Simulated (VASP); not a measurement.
# Ag in VASP: single point with PBE

Aim: the single point of Ag with PBE.

All numbers are computed with VASP 6.6.1; they aren't measurements. Logs are shortened: lines on timing, memory, paths and dates and some standing lists are left out, and cuts for length are marked.

## Step 1: The cell of the first run

The cell holds a sublattice, 1 atom: a = 6.667 Å, b = 6.667 Å, c = 6.667 Å, α = 60.00°, β = 60.00°, γ = 60.00°.

## Step 2: Single point, PBE

INCAR reads:

```
SYSTEM = Ag
PREC = Accurate
ENCUT = 400
EDIFF = 1E-6
ISMEAR = 0
SIGMA = 0.1
LREAL = .False.
LASPH = .True.
NELM = 120
ALGO = Normal
ISIF = 2
LWAVE = .False.
LCHARG = .True.
GGA = PE
LELF = .True.
LVHAR = .True.
NBANDS = 12
GGA_COMPAT = .False.
```

KPOINTS reads:

```
regular mesh
0
Gamma
  6 6 6
  0 0 0
```

POSCAR reads:

```
Ag
1.0
    0.0000000000      4.7142671547      4.7142671547
    4.7142671547      0.0000000000      4.7142671547
    4.7142671547      4.7142671547      0.0000000000
Ag
1
Direct
    0.5000000000      0.5000000000      0.5000000000
```

Potentials or basis: VASP PAW PBE potentials, release 64 (Ag).

Command:

```sh
$ cat potpaw_PBE.64/Ag/POTCAR > POTCAR
$ mpirun -np 1 vasp_std > vasp.out
```

OUTCAR:

```text
SYSTEM = Ag
   PREC = Accurate
   ENCUT = 400
   EDIFF = 1E-6
   ISMEAR = 0
   LREAL = .False.
   LASPH = .True.
   NELM = 120
   ISIF = 2
   GGA = PE

 ion  position               nearest neighbor table
   1  0.500  0.500  0.500-

  LATTYP: Found a face centered cubic cell.
 ALAT       =     9.4285343094

  Lattice vectors:

 A1 = (   0.0000000000,   4.7142671547,   4.7142671547)
 A2 = (   4.7142671547,   0.0000000000,   4.7142671547)
 A3 = (   4.7142671547,   4.7142671547,   0.0000000000)

Analysis of symmetry for initial positions (statically):
=====================================================================
 Subroutine PRICEL returns:
 Original cell was already a primitive cell.

 Routine SETGRP: Setting up the symmetry group for a
 face centered cubic supercell.

 Subroutine GETGRP returns: Found 48 space group operations
 (whereof 48 operations were pure point group operations)
 out of a pool of 48 trial point group operations.

The static configuration has the point symmetry O_h .

Analysis of symmetry for dynamics (positions and initial velocities):
=====================================================================
 Subroutine PRICEL returns:
 Original cell was already a primitive cell.

 Routine SETGRP: Setting up the symmetry group for a
 face centered cubic supercell.

 Subroutine GETGRP returns: Found 48 space group operations
 (whereof 48 operations were pure point group operations)
 out of a pool of 48 trial point group operations.

The dynamic configuration has the point symmetry O_h .

 Subroutine INISYM returns: Found 48 space group operations
 (whereof 48 operations are pure point group operations),
 and found     1 'primitive' translations

----------------------------------------------------------------------------------------

                                     Primitive cell

  volume of cell :     209.5427

  direct lattice vectors                    reciprocal lattice vectors
     0.000000000  4.714267155  4.714267155    -0.106061024  0.106061024  0.106061024
     4.714267155  0.000000000  4.714267155     0.106061024 -0.106061024  0.106061024
     4.714267155  4.714267155  0.000000000     0.106061024  0.106061024 -0.106061024

  length of vectors
     6.666980547  6.666980547  6.666980547     0.183703082  0.183703082  0.183703082

  position of ions in fractional coordinates (direct lattice)
     0.500000000  0.500000000  0.500000000

  ion indices of the primitive-cell ions
   primitive index   ion index
                 1           1

----------------------------------------------------------------------------------------

 KPOINTS: regular mesh

Automatic generation of k-mesh.
 Grid dimensions read from file:
 generate k-points for:    6    6    6

 Generating k-lattice:

  Cartesian coordinates                     Fractional coordinates (reciprocal lattice)
    -0.017676837  0.017676837  0.017676837     0.166666667  0.000000000  0.000000000
     0.017676837 -0.017676837  0.017676837     0.000000000  0.166666667  0.000000000
     0.017676837  0.017676837 -0.017676837     0.000000000  0.000000000  0.166666667

  Length of vectors
     0.030617180  0.030617180  0.030617180

  Shift w.r.t. Gamma in fractional coordinates (k-lattice)
     0.000000000  0.000000000  0.000000000

 Subroutine IBZKPT returns following result:
 ===========================================

 Found     16 irreducible k-points:

 Following reciprocal coordinates:
            Coordinates               Weight
  0.000000  0.000000  0.000000      1.000000
  0.166667  0.000000  0.000000      8.000000
  0.333333  0.000000  0.000000      8.000000
  0.500000  0.000000  0.000000      4.000000
  0.166667  0.166667  0.000000      6.000000
  0.333333  0.166667  0.000000     24.000000
[... 8 lines left out ...]
 -0.333333  0.333333  0.166667     24.000000
 -0.333333  0.500000  0.166667     12.000000
   k-points           NKPTS =     16   k-points in BZ     NKDIM =     16   number of bands    NBANDS=     12
   number of dos      NEDOS =    301   number of ions     NIONS =      1
   total plane-waves  NPLWV = 110592
   dimension x,y,z NGX =    48 NGY =   48 NGZ =   48
   dimension x,y,z NGXF=    96 NGYF=   96 NGZF=   96
   ions per type =               1
   NGX,Y,Z   is equivalent  to a cutoff of  11.97, 11.97, 11.97 a.u.
   NGXF,Y,Z  is equivalent  to a cutoff of  23.94, 23.94, 23.94 a.u.
 SYSTEM =  Ag
   PREC   = accura    normal or accurate (medium, high low for compatibility)
   ISTART =      0    job   : 0-new  1-cont  2-samecut
   ICHARG =      2    charge: 1-file 2-atom 10-const
   ISPIN  =      1    spin polarized calculation?
   LNONCOLLINEAR =      F non collinear calculations
   LSORBIT =      F    spin-orbit coupling
   LASPH  =      T    aspherical Exc in radial PAW
   ENCUT  =  400.0 eV  29.40 Ry    5.42 a.u.  10.87 10.87 10.87*2*pi/ulx,y,z
   NELM   =    120;   NELMIN=  2; NELMDL= -5     # of ELM steps
   EDIFF  = 0.1E-05   stopping-criterion for ELM
   LREAL  =      F    real-space projection
   EDIFFG = 0.1E-04   stopping-criterion for IOM
   NSW    =      0    number of steps for IOM
   IBRION =     -1    ionic relax: 0-MD 1-quasi-New 2-CG
   NFREE  =      0    steps in history (QN), initial steepest desc. (CG)
   ISIF   =      2    stress and relaxation
   ISYM   =      2    0-nonsym 1-usesym 2-fastsym
   POTIM  = 0.5000    time-step for ionic-motion
   TEBEG  =    0.0;   TEEND  =   0.0 temperature during run
   PSTRESS=    0.0 pullay stress
   NELECT =      11.0000    total number of electrons
   NUPDOWN=      -1.0000    fix difference up-down
   EMIN   =  10.00;   EMAX   =-10.00  energy-range for DOS
   EFERMI =   0.00;   METHOD = LEGACY
   ISMEAR =     0;   SIGMA  =   0.10  broadening in eV -4-tet -1-fermi 0-gaus
   EFERMI_NEDOS =   21; number of points for ismear=-14 and -15
   IALGO  =     38    algorithm
   IMIX   =      4    mixing-type and parameters
     AMIX     =   0.40;   BMIX     =  1.00
     AMIX_MAG =   1.60;   BMIX_MAG =  1.00
  volume/ion in A,a.u.               =     209.54      1414.06
  Fermi-wavevector in a.u.,A,eV,Ry     =   0.612983  1.158369  5.112359  0.375748
  Thomas-Fermi vector in A             =   1.669468
   LORBIT       =      0    0 simple, 1 ext, 2 COOP (PROOUT), +10 PAW based schemes
   GGA     = PE    functional components
   LHFCALC =     F    Hartree Fock is set to
   AEXX    =    0.0000 exact exchange contribution
   IVDW    =     0    specifies the selected vdW correction
   LEPSILON=     F    determine dielectric tensor
   LRPA    =     F    only Hartree local field effects (RPA)
 non-spin polarized calculation
 Gauss-broadening in eV      SIGMA  =   0.10
  energy-cutoff  :      400.00
  volume of cell :      209.54
 maximum number of plane-waves:      3839
 NGX is ok and might be reduce to    48

 number of electron      10.9999995 magnetization

 Free energy of the ion-electron system (eV)
  ---------------------------------------------------
  ext. energy  EPLUGINS =         0.00000000
  ---------------------------------------------------
  free energy    TOTEN  =        -0.11060619 eV

  energy without entropy =       -0.07440146  energy(sigma->0) =       -0.09250382

 E-fermi :  -3.3381     XC(G=0):  -2.9894

 val. band max:       -3.3440626164   @ k =   0.5000   0.0000   0.0000
 cond. band min:      -3.3287151939   @ k =   0.5000   0.3333   0.1667
 fundamental gap:      0.0153474225
 Fermi energy:        -3.3381315774

 k-point     1 :       0.0000    0.0000    0.0000
  band No.  band energies     occupation
      1      -6.4105      2.00000
      2      -6.4105      2.00000
      3      -6.4105      2.00000
      4      -6.4084      2.00000
      5      -6.4084      2.00000
      6      -3.6459      1.99999
      7       1.4053      0.00000
      8       1.4053      0.00000
      9       1.4053      0.00000
     10       1.5931      0.00000
     11       3.8984      0.00000
     12       3.8984      0.00000

 k-point     2 :       0.1667    0.0000    0.0000
  band No.  band energies     occupation
      1      -6.4103      2.00000
      2      -6.4100      2.00000
      3      -6.4100      2.00000
      4      -6.4081      2.00000
      5      -6.4081      2.00000
      6      -3.5807      1.99940
      7       0.5706      0.00000
      8       1.3410      0.00000
      9       1.3410      0.00000
     10       2.2450      0.00000
     11       3.5803      0.00000
     12       4.0163      0.00000

 k-point     3 :       0.3333    0.0000    0.0000
  band No.  band energies     occupation
      1      -6.4101      2.00000
      2      -6.4100      2.00000
      3      -6.4100      2.00000
      4      -6.4068      2.00000
      5      -6.4068      2.00000
      6      -3.4315      1.81314
      7      -0.1690      0.00000
      8       1.2321      0.00000
      9       1.2321      0.00000
     10       2.2963      0.00000
     11       3.7755      0.00000
     12       3.7755      0.00000

 k-point     4 :       0.5000    0.0000    0.0000
  band No.  band energies     occupation
      1      -6.4102      2.00000
      2      -6.4102      2.00000
      3      -6.4099      2.00000
      4      -6.4059      2.00000
      5      -6.4059      2.00000
      6      -3.3441      1.06685
      7      -0.4651      0.00000
      8       1.1850      0.00000
      9       1.1850      0.00000
     10       2.2264      0.00000
     11       3.6224      0.00000
     12       3.6224      0.00000

 k-point     5 :       0.1667    0.1667    0.0000
  band No.  band energies     occupation
      1      -6.4110      2.00000
      2      -6.4092      2.00000
      3      -6.4092      2.00000
      4      -6.4089      2.00000
      5      -6.4078      2.00000
      6      -3.5591      1.99822
      7       0.5734      0.00000
      8       1.1790      0.00000
      9       1.1790      0.00000
     10       2.5457      0.00000
     11       3.1743      0.00000
     12       3.8436      0.00000
[... 108 lines left out ...]
      1      -6.4127      2.00000
      2      -6.4108      2.00000
      3      -6.4062      2.00000
      4      -6.4053      2.00000
      5      -6.4053      2.00000
      6      -3.2465      0.19494
      7      -0.2794      0.00000
      8       0.7068      0.00000
      9       0.7068      0.00000
     10       1.8758      0.00000
     11       2.4574      0.00000
     12       5.3562      0.00000

 k-point    14 :       0.5000    0.3333    0.1667
  band No.  band energies     occupation
      1      -6.4105      2.00000
      2      -6.4098      2.00000
      3      -6.4083      2.00000
      4      -6.4067      2.00000
      5      -6.4064      2.00000
      6      -3.3287      0.89406
      7      -0.1120      0.00000
      8       0.4885      0.00000
      9       0.8891      0.00000
     10       2.8171      0.00000
     11       3.2871      0.00000
     12       3.4291      0.00000

 k-point    15 :      -0.3333    0.3333    0.1667
  band No.  band energies     occupation
      1      -6.4101      2.00000
      2      -6.4093      2.00000
      3      -6.4079      2.00000
      4      -6.4075      2.00000
      5      -6.4059      2.00000
      6      -3.2691      0.32907
      7      -0.1530      0.00000
      8       0.2716      0.00000
      9       0.7461      0.00000
     10       2.8869      0.00000
     11       3.2378      0.00000
     12       4.0788      0.00000

 k-point    16 :      -0.3333    0.5000    0.1667
  band No.  band energies     occupation
      1      -6.4108      2.00000
      2      -6.4100      2.00000
      3      -6.4072      2.00000
      4      -6.4069      2.00000
      5      -6.4054      2.00000
      6      -3.2431      0.17895
      7      -0.1130      0.00000
      8       0.3366      0.00000
      9       0.4986      0.00000
     10       2.5404      0.00000
     11       3.1533      0.00000
     12       4.2445      0.00000

------------------------ aborting loop because EDIFF is reached ----------------------------------------

  FORCE on cell =-STRESS in cart. coord.  units (eV):
  Direction    XX          YY          ZZ          XY          YZ          ZX
  --------------------------------------------------------------------------------------
  -------------------------------------------------------------------------------------
  Total       -0.2056581     -0.2056581     -0.2056581      0.0000000      0.0000000      0.0000000
  in kB       -1.5724749     -1.5724749     -1.5724749      0.0000000      0.0000000      0.0000000
  external PRESSURE =      -1.5724749 kB  Pullay stress =       0.0000000 kB

 VOLUME and BASIS-vectors are now :
 -----------------------------------------------------------------------------
  energy-cutoff  :      400.00
  volume of cell :      209.54
      direct lattice vectors                 reciprocal lattice vectors
     0.000000000  4.714267155  4.714267155    -0.106061024  0.106061024  0.106061024
     4.714267155  0.000000000  4.714267155     0.106061024 -0.106061024  0.106061024
     4.714267155  4.714267155  0.000000000     0.106061024  0.106061024 -0.106061024

 POSITION                                       TOTAL-FORCE (eV/Angst)
 -----------------------------------------------------------------------------------
      4.71427      4.71427      4.71427         0.000000     -0.000000      0.000000
 -----------------------------------------------------------------------------------
    total drift:                               -0.000000     -0.000000     -0.000000

  FREE ENERGIE OF THE ION-ELECTRON SYSTEM (eV)
  ---------------------------------------------------
  free  energy   TOTEN  =        -0.1106061917 eV

  energy  without entropy=       -0.0744014559  energy(sigma->0) =       -0.09250382
```

Run time: 34 s. Hardware: 1 thread of Intel Xeon 8481C, shared host; peak memory 0.31 GiB.

Results:

| Property | Result |
| --- | --- |
| Free energy | -0.1106 eV |
| Pressure | -0.2 GPa |
| Band gap on the k mesh | zero (an odd number of electrons rules out a gap without spin polarisation) |
